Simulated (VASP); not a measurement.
# Tl in VASP: relaxation of the atoms with PBEsol

Aim: the relaxation of the atoms of Tl with PBEsol.

All numbers are computed with VASP 6.6.1; they aren't measurements. Logs are shortened: lines on timing, memory, paths and dates and some standing lists are left out, and cuts for length are marked.

## (1) The cell of the first run

The cell holds a slab with vacuum, 4 atoms: a = 3.502 Å, b = 3.502 Å, c = 25.091 Å, α = 90.00°, β = 90.00°, γ = 120.00°.

## (2) Relaxation of the atoms, PBEsol

INCAR reads:

```
  ALGO = Normal
  DIPOL = 0.5 0.5 0.500
  EDIFF = 1E-6
  EDIFFG = -0.03
  ENCUT = 520
  GGA = PS
  IBRION = 2
  IDIPOL = 3
  ISIF = 2
  ISMEAR = 0
  LASPH = True
  LCHARG = False
  LDIPOL = True
  LREAL = False
  LWAVE = False
  NELM = 100
  NSW = 90
  PREC = Accurate
  SIGMA = 0.1
```

KPOINTS reads:

```
k-points
0
Gamma
  9 9 1
```

POSCAR reads:

```
Tl
1.0
    3.5018737145      0.0000000000      0.0000000000
   -1.7509368573      3.0327115976      0.0000000000
    0.0000000000      0.0000000000     25.0910023388
Tl
4
Selective dynamics
Direct
    0.6666666667      0.3333333333      0.3387668569  F F F
    0.3333333333      0.6666666667      0.4462556190  F F F
    0.6666666667      0.3333333333      0.5537443810  T T T
    0.3333333333      0.6666666667      0.6612331431  T T T
```

Potentials or basis: VASP PAW PBE potentials, release 64 (Tl_d).

Run with:

```console
$ cat potpaw_PBE.64/Tl_d/POTCAR > POTCAR
$ mpirun -np 1 vasp_std > vasp.out
```

OUTCAR:

```text
EDIFF = 1E-6
   EDIFFG = -0.03
   ENCUT = 520
   GGA = PS
   IBRION = 2
   ISIF = 2
   ISMEAR = 0
   LASPH = True
   LREAL = False
   NELM = 100
   NSW = 90
   PREC = Accurate

 ion  position               nearest neighbor table
   1  0.667  0.333  0.339-   2 3.37   2 3.37   2 3.37
   2  0.333  0.667  0.446-   3 3.37   3 3.37   3 3.37   1 3.37   1 3.37   1 3.37
   3  0.667  0.333  0.554-   2 3.37   2 3.37   2 3.37   4 3.37   4 3.37   4 3.37
   4  0.333  0.667  0.661-   3 3.37   3 3.37   3 3.37

  LATTYP: Found a hexagonal cell.
 ALAT       =     3.5018737145
 C/A-ratio  =     7.1650220380

  Lattice vectors:

 A1 = (   3.5018737145,   0.0000000000,   0.0000000000)
 A2 = (  -1.7509368573,   3.0327115976,   0.0000000000)
 A3 = (   0.0000000000,   0.0000000000,  25.0910023388)

Analysis of symmetry for initial positions (statically):
=====================================================================
 Subroutine PRICEL returns:
 Original cell was already a primitive cell.

 Routine SETGRP: Setting up the symmetry group for a
 hexagonal supercell.

 Subroutine GETGRP returns: Found 12 space group operations
 (whereof 12 operations were pure point group operations)
 out of a pool of 24 trial point group operations.

The static configuration has the point symmetry D_3d.

Analysis of symmetry for dynamics (positions and initial velocities):
=====================================================================
 Subroutine PRICEL returns:
 Original cell was already a primitive cell.

 Routine SETGRP: Setting up the symmetry group for a
 hexagonal supercell.

 Subroutine GETGRP returns: Found 12 space group operations
 (whereof 12 operations were pure point group operations)
 out of a pool of 24 trial point group operations.

The dynamic configuration has the point symmetry D_3d.

Analysis of constrained symmetry for selective dynamics:
=====================================================================
 Subroutine PRICEL returns:
 Original cell was already a primitive cell.

 Routine SETGRP: Setting up the symmetry group for a
 hexagonal supercell.

 Subroutine GETGRP returns: Found  6 space group operations
[... 142 lines left out ...]
  free energy    TOTEN  =       -10.04389267 eV

  energy without entropy =      -10.03365170  energy(sigma->0) =      -10.03877219

------------------------ aborting loop because EDIFF is reached ----------------------------------------

  FORCE on cell =-STRESS in cart. coord.  units (eV):
  Direction    XX          YY          ZZ          XY          YZ          ZX
  --------------------------------------------------------------------------------------
  -------------------------------------------------------------------------------------
  Total       -1.0380832     -1.0380832     -0.8579855      0.0000000      0.0000000     -0.0000000
  in kB       -6.2415596     -6.2415596     -5.1587075      0.0000000      0.0000000     -0.0000000
  external PRESSURE =      -5.8806089 kB  Pullay stress =       0.0000000 kB
[... 95 lines left out ...]
  FREE ENERGIE OF THE ION-ELECTRON SYSTEM (eV)
  ---------------------------------------------------
  free  energy   TOTEN  =       -10.0467626046 eV

  energy  without entropy=      -10.0361533780  energy(sigma->0) =      -10.04145799

[... ionic steps 4 to 7 ...]

--------------------------------------- Ionic step        8  -------------------------------------------

 number of electron      51.9999994 magnetization

------------------------ aborting loop because EDIFF is reached ----------------------------------------

 vacuum level on the upper side and lower side of the slab       (xc-potential included)        -0.006        -0.008

  FORCE on cell =-STRESS in cart. coord.  units (eV):
  Direction    XX          YY          ZZ          XY          YZ          ZX
  --------------------------------------------------------------------------------------
  -------------------------------------------------------------------------------------
  Total       -0.7961652     -0.7961652     -0.3812178      0.0000000      0.0000000      0.0000000
  in kB       -4.7870084     -4.7870084     -2.2921029      0.0000000      0.0000000      0.0000000
  external PRESSURE =      -3.9553732 kB  Pullay stress =       0.0000000 kB
[... 57 lines left out ...]
  FREE ENERGIE OF THE ION-ELECTRON SYSTEM (eV)
  ---------------------------------------------------
  free  energy   TOTEN  =       -10.0523759172 eV

  energy  without entropy=      -10.0445270923  energy(sigma->0) =      -10.04845150

 dipolmoment           0.000000      0.000000     -0.003322 electrons x Angstroem

--------------------------------------- Ionic step       10  -------------------------------------------

 number of electron      51.9999993 magnetization

 dipolmoment           0.000000      0.000000      0.001989 electrons x Angstroem

 Free energy of the ion-electron system (eV)
  ---------------------------------------------------
  ext. energy  EPLUGINS =         0.00000000
  ---------------------------------------------------
  free energy    TOTEN  =       -10.05479369 eV

  energy without entropy =      -10.04600566  energy(sigma->0) =      -10.05039967

 E-fermi :   0.7846     XC(G=0):  -5.0084

 val. band max:        0.6595482313   @ k =   0.2222   0.2222   0.0000
 cond. band min:       0.8354006143   @ k =   0.3333   0.1111   0.0000
 fundamental gap:      0.1758523830
 Fermi energy:         0.7845980998

 k-point     1 :       0.0000    0.0000    0.0000
  band No.  band energies     occupation
      1     -11.0536      2.00000
      2     -10.9797      2.00000
      3     -10.8814      2.00000
      4     -10.8711      2.00000
      5     -10.8711      2.00000
      6     -10.8633      2.00000
[... 397 lines left out ...]
     30       1.7003      0.00000
     31       1.7244      0.00000

------------------------ aborting loop because EDIFF is reached ----------------------------------------

 vacuum level on the upper side and lower side of the slab       (xc-potential included)         0.007        -0.025

  FORCE on cell =-STRESS in cart. coord.  units (eV):
  Direction    XX          YY          ZZ          XY          YZ          ZX
  --------------------------------------------------------------------------------------
  -------------------------------------------------------------------------------------
  Total       -0.7340661     -0.7340661     -0.2168288      0.0000000     -0.0000000     -0.0000000
  in kB       -4.4136320     -4.4136320     -1.3037011      0.0000000     -0.0000000     -0.0000000
  external PRESSURE =      -3.3769884 kB  Pullay stress =       0.0000000 kB
[... 19 lines left out ...]
  FREE ENERGIE OF THE ION-ELECTRON SYSTEM (eV)
  ---------------------------------------------------
  free  energy   TOTEN  =       -10.0547936859 eV

  energy  without entropy=      -10.0460056572  energy(sigma->0) =      -10.05039967

 reached required accuracy - stopping structural energy minimisation

 vacuum level on the upper side and lower side of the slab         4.338         4.308
```

OSZICAR:

```text
N       E                     dE             d eps       ncg     rms          rms(c)
DAV:   1     0.301969466504E+03    0.30197E+03   -0.25501E+04   832   0.141E+03
DAV:   2     0.549423691315E+00   -0.30142E+03   -0.29590E+03   828   0.302E+02
DAV:   3    -0.101540118826E+02   -0.10703E+02   -0.10635E+02   892   0.482E+01
[... 109 lines left out ...]
DAV:   4    -0.100549249625E+02    0.12198E-02   -0.26712E-02   842   0.116E+00    0.108E-01
DAV:   5    -0.100547759189E+02    0.14904E-03   -0.19416E-03   899   0.373E-01    0.376E-02
DAV:   6    -0.100547957092E+02   -0.19790E-04   -0.22419E-04   858   0.104E-01    0.154E-02
DAV:   7    -0.100547942387E+02    0.14705E-05   -0.14243E-05   816   0.394E-02    0.929E-03
DAV:   8    -0.100547936859E+02    0.55285E-06   -0.37871E-06   610   0.268E-02
  10 F= -.10054794E+02 E0= -.10050400E+02  d E =-.499373E-02
```

It took 18 min on 1 thread of AMD EPYC (Zen 3), shared host; peak memory 0.41 GiB.

What came out:

```yaml
Free_energy: -10.0548 eV
Energy_gained_by_relaxing: 2.7 meV/atom
Ionic_steps: 10
Band_gap_on_the_k_mesh: zero (bands 26 and 27 overlap by 1.89 eV)
```

The path:
```
step  energy change (eV)  largest force on free atoms (eV/Å)  pressure (GPa)
   1              0.0000                              0.1166           -0.59
   2             -0.0008                              0.1043           -0.58
   3             -0.0029                              0.0752           -0.57
   4             -0.0054                              0.0975           -0.53
   5             -0.0036                              0.1752           -0.44
   6             -0.0059                              0.1113           -0.51
   7             -0.0074                              0.0946           -0.48
   8             -0.0103                              0.0419           -0.40
   9             -0.0085                              0.0890           -0.22
  10             -0.0109                              0.0041           -0.34
```

Final structure:
```
Tl
1.0
     3.50187    0.00000    0.00000
    -1.75094    3.03271    0.00000
     0.00000    0.00000   25.09100
Tl
4
Direct
  0.66667 0.33333 0.33877
  0.33333 0.66667 0.44626
  0.66667 0.33333 0.54960
  0.33333 0.66667 0.65578
```

Caveat: the PAW data sets were made with another functional, which shifts forces and pressure a little; spin-orbit coupling is left out, which moves the levels of the heavy elements.

The gap in the log of VASP goes by the Fermi energy; the results here count the filled bands.